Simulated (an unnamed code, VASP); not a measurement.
**One calculation of KBr, two programs**

POSCAR

```
KBr
1.0
    0.0000000000      3.3022478201      3.4511791968
    3.3022478201      0.0000000000      3.4511791968
    3.3022478201      3.3022478201      0.0000000000
K Br
1 1
Direct
    0.0000000000      0.0000000000      0.0000000000
    0.5000000000      0.5000000000      0.5000000000
```

INCAR.step1

```
  PREC = Accurate
  ENCUT = 520
  EDIFF = 1E-5
  ISMEAR = 0
  SIGMA = 0.01
  LREAL = False
  LASPH = True
  NELM = 80
  ALGO = Normal
  ISIF = 2
  LWAVE = True
  LCHARG = False
  NBANDS = 15
  GGA = PE
```

Contents of INCAR.step2:

```
  PREC = Accurate
  ENCUT = 520
  EDIFF = 1E-7
  ISMEAR = 0
  SIGMA = 0.01
  LREAL = False
  LASPH = True
  NELM = 80
  ALGO = Normal
  ISIF = 2
  LWAVE = False
  LCHARG = False
  GGA = PE
  LHFCALC = True
  HFSCREEN = 0.2079
  PRECFOCK = Normal
  NBANDS = 15
  ISTART = 1
```

The input KPOINTS:

```
Automatic mesh
0
Gamma
  4 4 4
```

Input for the unnamed code:

```yaml
crystal:
  lattice:
    - [0.0, 3.3022478201, 3.4511791968]
    - [3.3022478201, 0.0, 3.4511791968]
    - [3.3022478201, 3.3022478201, 0.0]
  atoms:
    - { symbol: K, position: [0.0, 0.0, 0.0] }
    - { symbol: Br, position: [0.5, 0.5, 0.5] }
kpoints:
  mp_grid: { grid: [4, 4, 4] }
  band_path:
    path:
      - [0.0, 0.0, 0.0]
      - [0.5, 0.0, 0.5]
      - [0.625, 0.25, 0.625]
      - [0.375, 0.375, 0.75]
      - [0.5, 0.5, 0.5]
      - [0.5, 0.25, 0.75]
    npoints: 1
hamiltonian:
  xc: hse06
scf:
  occupations: { method: fixed }
  n_extra_bands: 4
output:
  forces: true
  stress: true
  eigenvalues: true
```

Change from the starting cell: uniaxial_z strain +4.5%.

Alike in both runs: task single point; functional HSE06; k mesh 4 × 4 × 4; no spin polarisation.

```csv
,VASP,unnamed code
version,VASP 6.6.1,unnamed code
potentials or method,"VASP PAW PBE potentials, release 64 (K_sv, Br)","plane waves, PAW"
plane-wave cutoff (eV),520,420
occupations,"gaussian, width 0.01 eV",fixed
valence electrons in the cell,16,16
```

VASP gave:

* gap on the k mesh at the Fermi level (eV): 5.46
* pressure (GPa): -0.1
* traceless stress, the component that is largest in VASP (GPa): -0.68

Q: Which values does the unnamed code return?

A: gap on the k mesh at the Fermi level (eV): 5.46; pressure (GPa): -0.1; traceless stress, the component that is largest in VASP (GPa): -0.67.

The unnamed code's warnings: stress exchange threshold loose, stress scf threshold loose.
